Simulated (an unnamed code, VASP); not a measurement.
**Mg2B3 in VASP and in the unnamed code**

```
CELL_PARAMETERS angstrom
3.83288 0.00000 0.00000
-1.91644 3.31937 0.00000
0.00000 0.00000 4.89785
ATOMIC_POSITIONS crystal
Mg 0.33333 0.66667 0.17362
Mg 0.66667 0.33333 0.82638
B 0.00000 0.00000 0.00000
B 0.33333 0.66667 0.63462
B 0.66667 0.33333 0.36538
```

Change from the starting cell: species swapped into the Ga3Pt2 type (P-3m1, No. 164).

Alike in both runs: functional PBE; k mesh 6 × 6 × 4; occupations gaussian, width 0.1 eV; no spin polarisation.

The unnamed code relaxed the structure, and its values are those at the end. VASP's run is a single point on that final structure, the one shown.

|  | VASP | unnamed code |
| --- | --- | --- |
| version | VASP 6.6.1 | unnamed code |
| potentials or method | VASP PAW PBE potentials, release 64 (Mg, B) | scalar-relativistic, plane waves, PAW |
| plane-wave cutoff (eV) | 520 | 420 |
| valence electrons in the cell | 13 | 29 |

|  | VASP | unnamed code | unnamed code less VASP |
| --- | --- | --- | --- |
| gap on the k mesh at the Fermi level (eV) | none | none | - |
| pressure (GPa) | 0.2 | 0.3 | +0.08 |
| rms of the force components (eV/Å) | 0.004 | 0.007 | +0.0035 |

A gap of «none» marks a metal or a gap that the smearing closes. VASP's potentials hold 13 valence electrons a cell and the unnamed code's 29, so a difference there can come from the potentials and not from the codes.

Cost of the runs:

|  | VASP | unnamed code |
| --- | --- | --- |
| wall time | not given | 7.7 s |
| run on | 1 core | 1 thread |
| processor | AMD EPYC 9R45 (Zen 5) | Arm Neoverse V2 |
| launch command | `mpirun -np 1 vasp_std > vasp.out` | `dft run input.yaml --threads 1 --pin off --max-ram 2560MiB --backend cpu --events-out ev --progress --plain --runs-dir out` |

Each time is that of a single run on a shared host, so it is rough. The unnamed code's time covers its whole relaxation, of 6 steps. The unnamed code was a development build.
